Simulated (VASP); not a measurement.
# TiC2N2 (P4/mmm) in VASP: further runs

TiC2N2 is run at these levels: PBE; tasks: single point.

Program: VASP 6.6.1. These are calculated values, not measurements. Logs are shortened: lines on timing, memory, paths and dates and some standing lists are left out, and cuts for length are marked.

**1. The cell of the first run**

The structure is tetragonal, space group P4/mmm (No. 123). Conventional cell: a = 7.266 Å, b = 7.266 Å, c = 3.650 Å, α = 90.00°, β = 90.00°, γ = 90.00°. Ti (site symmetry 4/mmm) has 4 C at 1.94 Å within 2.6 Å. Ti (site symmetry 4/mmm) has 4 N at 2.03 Å within 2.7 Å. C (site symmetry m2m) has 1 N at 1.17 Å within 1.6 Å. N (site symmetry m2m) has 1 C at 1.17 Å within 1.6 Å.

**2. Single point, PBE, collinear spin**

Contents of INCAR:

```
SYSTEM = TiC2N2
PREC = Accurate
ENCUT = 520
EDIFF = 1E-6
ISMEAR = 0
SIGMA = 0.1
LREAL = .FALSE.
LASPH = .TRUE.
NELM = 150
ALGO = Normal
ISIF = 2
LWAVE = .FALSE.
LCHARG = .FALSE.
ISPIN = 2
MAGMOM = 1 1 0 0 0 0 0 0 0 0
LORBIT = 11
LMAXMIX = 4
GGA = PE
NBANDS = 45
```

Contents of KPOINTS:

```
Automatic mesh
0
G
  4 4 6
  0 0 0
```

Contents of POSCAR:

```
TiC2N2
1.0
    7.2662292800      0.0000000000      0.0000000000
    0.0000000000      7.2662292800      0.0000000000
    0.0000000000      0.0000000000      3.6500157400
Ti C N
2 4 4
Direct
    0.0000000000      0.0000000000      0.0000000000
    0.5000000000      0.5000000000      0.0000000000
    0.1885947800      0.8114052200      0.0000000000
    0.8114052200      0.1885947800      0.0000000000
    0.1885947800      0.1885947800      0.0000000000
    0.8114052200      0.8114052200      0.0000000000
    0.3024523200      0.6975476800      0.0000000000
    0.6975476800      0.3024523200      0.0000000000
    0.3024523200      0.3024523200      0.0000000000
    0.6975476800      0.6975476800      0.0000000000
```

Potentials or basis: VASP PAW PBE potentials, release 64 (Ti_sv, C, N).

On the command line:

```
$ cat potpaw_PBE.64/Ti_sv/POTCAR potpaw_PBE.64/C/POTCAR potpaw_PBE.64/N/POTCAR > POTCAR
$ mpirun -np 1 vasp_std > vasp.out
```

OUTCAR:

```text
SYSTEM = TiC2N2
   PREC = Accurate
   ENCUT = 520
   EDIFF = 1E-6
   ISMEAR = 0
   LREAL = .FALSE.
   LASPH = .TRUE.
   NELM = 150
   ISIF = 2
   ISPIN = 2
   LORBIT = 11
   GGA = PE

 ion  position               nearest neighbor table
   1  0.000  0.000  0.000-   3 1.94   4 1.94   5 1.94   6 1.94
   2  0.500  0.500  0.000-   7 2.03   8 2.03   9 2.03  10 2.03
   3  0.189  0.811  0.000-   7 1.17   1 1.94
   4  0.811  0.189  0.000-   8 1.17   1 1.94
   5  0.189  0.189  0.000-   9 1.17   1 1.94
   6  0.811  0.811  0.000-  10 1.17   1 1.94
   7  0.302  0.698  0.000-   3 1.17   2 2.03
   8  0.698  0.302  0.000-   4 1.17   2 2.03
   9  0.302  0.302  0.000-   5 1.17   2 2.03
  10  0.698  0.698  0.000-   6 1.17   2 2.03

  LATTYP: Found a simple tetragonal cell.
 ALAT       =     7.2662292800
 C/A-ratio  =     0.5023259795

  Lattice vectors:

 A1 = (   7.2662292800,   0.0000000000,   0.0000000000)
 A2 = (   0.0000000000,   7.2662292800,   0.0000000000)
 A3 = (   0.0000000000,   0.0000000000,   3.6500157400)

Analysis of symmetry for initial positions (statically):
=====================================================================
 Subroutine PRICEL returns:
 Original cell was already a primitive cell.

 Routine SETGRP: Setting up the symmetry group for a
 simple tetragonal supercell.

 Subroutine GETGRP returns: Found 16 space group operations
 (whereof 16 operations were pure point group operations)
 out of a pool of 16 trial point group operations.

The static configuration has the point symmetry D_4h.

Analysis of symmetry for dynamics (positions and initial velocities):
=====================================================================
 Subroutine PRICEL returns:
 Original cell was already a primitive cell.

 Routine SETGRP: Setting up the symmetry group for a
 simple tetragonal supercell.

 Subroutine GETGRP returns: Found 16 space group operations
 (whereof 16 operations were pure point group operations)
 out of a pool of 16 trial point group operations.

The dynamic configuration has the point symmetry D_4h.

Analysis of structural, dynamic, and magnetic symmetry:
=====================================================================
 Subroutine PRICEL returns:
 Original cell was already a primitive cell.

 Routine SETGRP: Setting up the symmetry group for a
 simple tetragonal supercell.

 Subroutine GETGRP returns: Found 16 space group operations
 (whereof 16 operations were pure point group operations)
 out of a pool of 16 trial point group operations.

The overall configuration has the point symmetry D_4h.

 Subroutine INISYM returns: Found 16 space group operations
 (whereof 16 operations are pure point group operations),
 and found     1 'primitive' translations

----------------------------------------------------------------------------------------

                                     Primitive cell

  volume of cell :     192.7139

  direct lattice vectors                    reciprocal lattice vectors
     7.266229280  0.000000000  0.000000000     0.137622963  0.000000000  0.000000000
     0.000000000  7.266229280  0.000000000     0.000000000  0.137622963  0.000000000
     0.000000000  0.000000000  3.650015740     0.000000000  0.000000000  0.273971421

  length of vectors
     7.266229280  7.266229280  3.650015740     0.137622963  0.137622963  0.273971421

  position of ions in fractional coordinates (direct lattice)
     0.000000000  0.000000000  0.000000000
     0.500000000  0.500000000  0.000000000
     0.188594780  0.811405220  0.000000000
     0.811405220  0.188594780  0.000000000
     0.188594780  0.188594780  0.000000000
     0.811405220  0.811405220  0.000000000
     0.302452320  0.697547680  0.000000000
     0.697547680  0.302452320  0.000000000
     0.302452320  0.302452320  0.000000000
     0.697547680  0.697547680  0.000000000

  ion indices of the primitive-cell ions
[... 67 lines left out ...]
   dimension x,y,z NGX =    54 NGY =   54 NGZ =   28
   dimension x,y,z NGXF=   108 NGYF=  108 NGZF=   56
   ions per type =               2   4   4
   NGX,Y,Z   is equivalent  to a cutoff of  12.35, 12.35, 12.75 a.u.
   NGXF,Y,Z  is equivalent  to a cutoff of  24.71, 24.71, 25.51 a.u.
 SYSTEM =  TiC2N2
   PREC   = accura    normal or accurate (medium, high low for compatibility)
   ISTART =      0    job   : 0-new  1-cont  2-samecut
   ICHARG =      2    charge: 1-file 2-atom 10-const
   ISPIN  =      2    spin polarized calculation?
   LNONCOLLINEAR =      F non collinear calculations
   LSORBIT =      F    spin-orbit coupling
   LASPH  =      T    aspherical Exc in radial PAW
   ENCUT  =  520.0 eV  38.22 Ry    6.18 a.u.  13.51 13.51  6.79*2*pi/ulx,y,z
   NELM   =    150;   NELMIN=  2; NELMDL= -5     # of ELM steps
   EDIFF  = 0.1E-05   stopping-criterion for ELM
   LREAL  =      F    real-space projection
   EDIFFG = 0.1E-04   stopping-criterion for IOM
   NSW    =      0    number of steps for IOM
   IBRION =     -1    ionic relax: 0-MD 1-quasi-New 2-CG
   NFREE  =      0    steps in history (QN), initial steepest desc. (CG)
   ISIF   =      2    stress and relaxation
   ISYM   =      2    0-nonsym 1-usesym 2-fastsym
   POTIM  = 0.5000    time-step for ionic-motion
   TEBEG  =    0.0;   TEEND  =   0.0 temperature during run
   PSTRESS=    0.0 pullay stress
   NELECT =      60.0000    total number of electrons
   NUPDOWN=      -1.0000    fix difference up-down
   EMIN   =  10.00;   EMAX   =-10.00  energy-range for DOS
   EFERMI =   0.00;   METHOD = LEGACY
   ISMEAR =     0;   SIGMA  =   0.10  broadening in eV -4-tet -1-fermi 0-gaus
   EFERMI_NEDOS =   21; number of points for ismear=-14 and -15
   IALGO  =     38    algorithm
   IMIX   =      4    mixing-type and parameters
     AMIX     =   0.40;   BMIX     =  1.00
     AMIX_MAG =   1.60;   BMIX_MAG =  1.00
  volume/ion in A,a.u.               =      19.27       130.05
  Fermi-wavevector in a.u.,A,eV,Ry     =   1.109569  2.096781 16.750719  1.231143
  Thomas-Fermi vector in A             =   2.246110
   LORBIT       =     11    0 simple, 1 ext, 2 COOP (PROOUT), +10 PAW based schemes
   GGA     = PE    functional components
   LHFCALC =     F    Hartree Fock is set to
   AEXX    =    0.0000 exact exchange contribution
   IVDW    =     0    specifies the selected vdW correction
   LEPSILON=     F    determine dielectric tensor
   LRPA    =     F    only Hartree local field effects (RPA)
 spin polarized calculation
 Gauss-broadening in eV      SIGMA  =   0.10
  energy-cutoff  :      520.00
  volume of cell :      192.71
 maximum number of plane-waves:      5222
   NGX = 27   NGY = 27   NGZ = 13

 number of electron      60.0000001 magnetization       2.5148444

 Free energy of the ion-electron system (eV)
  ---------------------------------------------------
  ext. energy  EPLUGINS =         0.00000000
  ---------------------------------------------------
  free energy    TOTEN  =       -82.64740044 eV

  energy without entropy =      -82.61659601  energy(sigma->0) =      -82.63199823

 E-fermi :   0.6236     XC(G=0):  -7.5388

 val. band max:        0.6228005973   @ k =   0.2500   0.2500   0.3333
 cond. band min:       0.6332184451   @ k =   0.0000   0.0000   0.0000
 fundamental gap:      0.0104178478
 Fermi energy:         0.6235940000

 spin component 1

 k-point     1 :       0.0000    0.0000    0.0000
  band No.  band energies     occupation
      1     -57.4268      1.00000
      2     -56.2838      1.00000
      3     -33.8374      1.00000
      4     -33.6091      1.00000
      5     -33.6091      1.00000
      6     -32.8398      1.00000
[... 1069 lines left out ...]
     41       4.8353      0.00000
     42       6.0145      0.00000
 Fermi energy:         0.6235940000

 spin component 2

 k-point     1 :       0.0000    0.0000    0.0000
  band No.  band energies     occupation
      1     -56.6102      1.00000
      2     -55.6649      1.00000
      3     -32.9530      1.00000
      4     -32.9530      1.00000
      5     -32.6889      1.00000
      6     -32.0419      1.00000
[... 1069 lines left out ...]
     41       5.2002      0.00000
     42       6.3928      0.00000
 [bands above 42 left out]

------------------------ aborting loop because EDIFF is reached ----------------------------------------

  FORCE on cell =-STRESS in cart. coord.  units (eV):
  Direction    XX          YY          ZZ          XY          YZ          ZX
  --------------------------------------------------------------------------------------
  -------------------------------------------------------------------------------------
  Total       17.2938373     17.2938373     -2.2452252      0.0000000     -0.0000000      0.0000000
  in kB      143.7768683    143.7768683    -18.6662709      0.0000000     -0.0000000      0.0000000
  external PRESSURE =      89.6291552 kB  Pullay stress =       0.0000000 kB

 VOLUME and BASIS-vectors are now :
 -----------------------------------------------------------------------------
  energy-cutoff  :      520.00
  volume of cell :      192.71
      direct lattice vectors                 reciprocal lattice vectors
     7.266229280  0.000000000  0.000000000     0.137622963  0.000000000  0.000000000
     0.000000000  7.266229280  0.000000000     0.000000000  0.137622963  0.000000000
     0.000000000  0.000000000  3.650015740     0.000000000  0.000000000  0.273971421

 POSITION                                       TOTAL-FORCE (eV/Angst)
 -----------------------------------------------------------------------------------
      0.00000      0.00000      0.00000         0.000000     -0.000000     -0.000000
      3.63311      3.63311      0.00000         0.000000     -0.000000     -0.000000
      1.37037      5.89586      0.00000         0.817318     -0.817318      0.000000
      5.89586      1.37037      0.00000        -0.817318      0.817318     -0.000000
      1.37037      1.37037      0.00000         0.817318      0.817318      0.000000
      5.89586      5.89586      0.00000        -0.817318     -0.817318     -0.000000
      2.19769      5.06854      0.00000         1.587956     -1.587956      0.000000
      5.06854      2.19769      0.00000        -1.587956      1.587956     -0.000000
      2.19769      2.19769      0.00000         1.587956      1.587956     -0.000000
      5.06854      5.06854      0.00000        -1.587956     -1.587956     -0.000000
 -----------------------------------------------------------------------------------
    total drift:                                0.000000      0.000000      0.000000

  FREE ENERGIE OF THE ION-ELECTRON SYSTEM (eV)
  ---------------------------------------------------
  free  energy   TOTEN  =       -82.6474004445 eV

  energy  without entropy=      -82.6165960081  energy(sigma->0) =      -82.63199823

 total charge

# of ion       s       p       d       tot
------------------------------------------
    1        2.248   6.334   2.013  10.595
    2        2.177   6.179   1.807  10.163
    3        0.985   1.655   0.000   2.641
    4        0.985   1.655   0.000   2.641
    5        0.985   1.655   0.000   2.641
    6        0.985   1.655   0.000   2.641
    7        1.310   2.608   0.000   3.918
    8        1.310   2.608   0.000   3.918
    9        1.310   2.608   0.000   3.918
   10        1.310   2.608   0.000   3.918
--------------------------------------------------
tot         13.608  29.564   3.820  46.993

 magnetization (x)

# of ion       s       p       d       tot
------------------------------------------
    1        0.019   0.020   0.630   0.669
    2        0.028   0.016   0.796   0.840
    3       -0.001   0.020   0.000   0.018
    4       -0.001   0.020   0.000   0.018
    5       -0.001   0.020   0.000   0.018
    6       -0.001   0.020   0.000   0.018
    7       -0.002   0.002   0.000   0.000
    8       -0.002   0.002   0.000   0.000
    9       -0.002   0.002   0.000   0.000
   10       -0.002   0.002   0.000   0.000
--------------------------------------------------
tot          0.035   0.123   1.426   1.584
```

Wall time 18 min (1 thread of Intel Xeon 8259CL, shared host); peak memory 0.53 GiB.

What came out:

```yaml
Free_energy: -82.6474 eV
Pressure: 9.0 GPa
Largest_force: 2.246 eV/Å
Net_moment: 2.51 μB per cell
Site_moments: Ti +0.67, +0.84; C +0.02; N +0.00 μB
Valence_electrons_inside_the_program's_atomic_spheres: Ti 10.60, 10.16; C 2.64; N 3.92
```

Forces in eV/Å, atoms in the order of the input:
```
Ti   0.000  0.000  0.000
Ti   0.000  0.000  0.000
C    0.817 -0.817  0.000
C   -0.817  0.817  0.000
C    0.817  0.817  0.000
C   -0.817 -0.817  0.000
N    1.588 -1.588  0.000
N   -1.588  1.588  0.000
N    1.588  1.588  0.000
N   -1.588 -1.588  0.000
```

Stress tensor (GPa, compression positive):
```
14.38  0.00  0.00
 0.00 14.38  0.00
 0.00  0.00 -1.87
```

Caveat: the stress differs along the axes, from -2 to 14 GPa; forces of over 1 eV/Å act on the atoms, so gaps and moduli don't describe the material at rest.

**3. Single point, PBE, collinear spin**

This run uses another cell than the first one, of 18.29 Å³/atom.

Contents of INCAR:

```
PREC = Accurate
ENCUT = 520
EDIFF = 1E-6
ISMEAR = 0
SIGMA = 0.1
LREAL = False
LASPH = True
NELM = 150
ALGO = Normal
ISIF = 2
LWAVE = False
LCHARG = True
ISPIN = 2
MAGMOM = 1 1 0 0 0 0 0 0 0 0
LORBIT = 11
LMAXMIX = 4
GGA = PE
LELF = True
LVHAR = True
NBANDS = 45
```

Contents of KPOINTS:

```
Automatic mesh
0
Gamma
  4 4 6
```

Contents of POSCAR:

```
TiC2N2
1.0
    7.5619381551      0.0000000000      0.0000000000
    0.0000000000      7.5619381551      0.0000000000
    0.0000000000      0.0000000000      3.1981135831
Ti C N
2 4 4
Direct
    0.0000000000      0.0000000000      0.0000000000
    0.5000000000      0.5000000000      0.0000000000
    0.2001253501      0.7998746499      0.0000000000
    0.7998746499      0.2001253501      0.0000000000
    0.2001253501      0.2001253501      0.0000000000
    0.7998746499      0.7998746499      0.0000000000
    0.3103762103      0.6896237897      0.0000000000
    0.6896237897      0.3103762103      0.0000000000
    0.3103762103      0.3103762103      0.0000000000
    0.6896237897      0.6896237897      0.0000000000
```

Potentials or basis: VASP PAW PBE potentials, release 64 (Ti_sv, C, N).

On the command line:

```
$ cat potpaw_PBE.64/Ti_sv/POTCAR potpaw_PBE.64/C/POTCAR potpaw_PBE.64/N/POTCAR > POTCAR
$ mpirun -np 1 vasp_std > vasp.out
```

Run time: 9.3 min. Hardware: 1 thread of Intel Xeon 8481C, shared host; peak memory 0.51 GiB.

Results (log left out):

```yaml
Free_energy: -84.1518 eV
Pressure: 0.5 GPa
Largest_force: 0.322 eV/Å
Net_moment: 1.84 μB per cell
Site_moments: Ti +0.99, +0.10; C -0.00; N +0.02 μB
Valence_electrons_inside_the_program's_atomic_spheres: Ti 10.18, 10.16; C 2.56; N 3.91
```

Forces in eV/Å, atoms in the order of the input:
```
Ti   0.000  0.000  0.000
Ti   0.000  0.000  0.000
C   -0.228  0.228  0.000
C    0.228 -0.228  0.000
C   -0.228 -0.228  0.000
C    0.228  0.228  0.000
N    0.223 -0.223  0.000
N   -0.223  0.223  0.000
N    0.223  0.223  0.000
N   -0.223 -0.223  0.000
```

Stress tensor (GPa, compression positive):
```
 1.01  0.00  0.00
 0.00  1.01  0.00
 0.00  0.00 -0.43
```

Levels at points of the mesh, in eV from the Fermi level:
Spin up:
```
           k point  band 29  band 30  band 31  band 32  band 33  band 34
(0.00, 0.00, 0.00)    -1.49    -0.86    -0.85     0.78     0.78     1.50
(0.50, 0.00, 0.00)    -1.49    -0.85    -0.01     0.58     0.99     1.03
(0.50, 0.50, 0.00)    -1.49    -0.85     0.22     0.78     0.78     0.85
(0.00, 0.00, 0.50)    -0.92    -0.92    -0.47     0.05     0.86     0.86
(0.50, 0.00, 0.50)    -0.72    -0.50    -0.42     0.22     0.29     0.82
(0.50, 0.50, 0.50)    -0.90    -0.90     0.47     0.72     0.85     0.85
```
Spin down:
```csv
k point,band 27,band 28,band 29,band 30,band 31,band 32
"(0.00, 0.00, 0.00)",-3.37,-3.11,-0.77,-0.50,0.36,1.26
"(0.50, 0.00, 0.00)",-3.35,-3.19,-0.77,0.36,0.57,0.69
"(0.50, 0.50, 0.00)",-3.29,-3.19,-0.77,0.37,0.84,0.96
"(0.00, 0.00, 0.50)",-3.39,-3.28,-0.40,-0.40,-0.10,0.60
"(0.50, 0.00, 0.50)",-3.55,-3.21,-0.18,-0.01,0.33,0.39
"(0.50, 0.50, 0.50)",-3.01,-3.01,-0.38,-0.38,1.12,1.13
```
